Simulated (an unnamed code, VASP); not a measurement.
## Hg: VASP beside the unnamed code

INCAR

```
SYSTEM = Hg
PREC = Accurate
ENCUT = 520
EDIFF = 1E-8
ISMEAR = -1
SIGMA = 0.03
LREAL = .False.
LASPH = .True.
NELM = 60
ALGO = Normal
ISIF = 2
LWAVE = .False.
LCHARG = .False.
GGA = CA
LEFG = .True.
NBANDS = 12
```

KPOINTS

```
Automatic mesh
0
Gamma
  12 12 12
  0 0 0
```

POSCAR

```
Hg
1.0
    1.7242144574      0.9954756811      2.2265283723
   -1.7242144574      0.9954756811      2.2265283723
    0.0000000000     -1.9909513622      2.2265283723
Hg
1
Direct
    0.0000000000      0.0000000000      0.0000000000
```

Input for the unnamed code:

```yaml
crystal:
  lattice:
    - [1.7242144574, 0.9954756811, 2.2265283723]
    - [-1.7242144574, 0.9954756811, 2.2265283723]
    - [0.0, -1.9909513622, 2.2265283723]
  atoms:
    - { symbol: Hg, position: [0.0, 0.0, 0.0] }
kpoints:
  mp_grid: { grid: [12, 12, 12] }
scf:
  occupations: { method: fermi_dirac, width: 0.03 }
hamiltonian:
  xc: lda
  pseudopotentials: { kind: paw }
output:
  forces: true
  stress: true
  eigenvalues: true
  efg: { contact_densities: true }
  write_density: true
  write_potential: true
  elf: true
  volumetric_format: npy
```

Change from the starting cell: volume scaled by 0.99, PAW files.

Alike in both runs: task electric field gradients; functional LDA; k mesh 12 × 12 × 12; occupations fermi-dirac, width 0.03 eV; no spin polarisation.

|  | VASP | unnamed code |
| --- | --- | --- |
| version | VASP 6.6.1 | unnamed code |
| potentials or method | VASP PAW LDA potentials, release 64 (Hg) | PAW with the unnamed code's default frozen-core files, scalar-relativistic |
| plane-wave cutoff (eV) | 520 | 420 |
| valence electrons in the cell | 12 | 20 |

```tsv
	VASP	unnamed code	unnamed code less VASP
pressure (GPa)	-0.6	-1.2	-0.57
traceless stress, the component that is largest in VASP (GPa)	-0.39	-0.75	-0.359
size of Vzz on the site where it differs most (V/Å²)	152.5	121.7	-30.82
```

LDA's correlation is that of Perdew and Zunger in VASP and of Perdew and Wang (1992) in the unnamed code. VASP's potentials hold 12 valence electrons a cell and the unnamed code's 20, so a difference there can come from the potentials and not from the codes.

Spin-orbit coupling is off throughout.

How long it took:

|  | VASP | unnamed code |
| --- | --- | --- |
| wall time | not given | 3.9 s |
| run on | 1 core | 1 thread |
| processor | AMD EPYC 9R45 (Zen 5) | Intel Xeon Platinum 8488C (Sapphire Rapids) |
| launch command | `mpirun -np 1 vasp_std > vasp.out` | `dft run input.yaml --threads 1 --pin off --max-ram 3072MiB --backend cpu --events-out ev --progress --plain --runs-dir out` |

Each run was timed once on a host shared with other jobs, which can slow it. A time includes anything else that the run computed. The unnamed code was a development build.
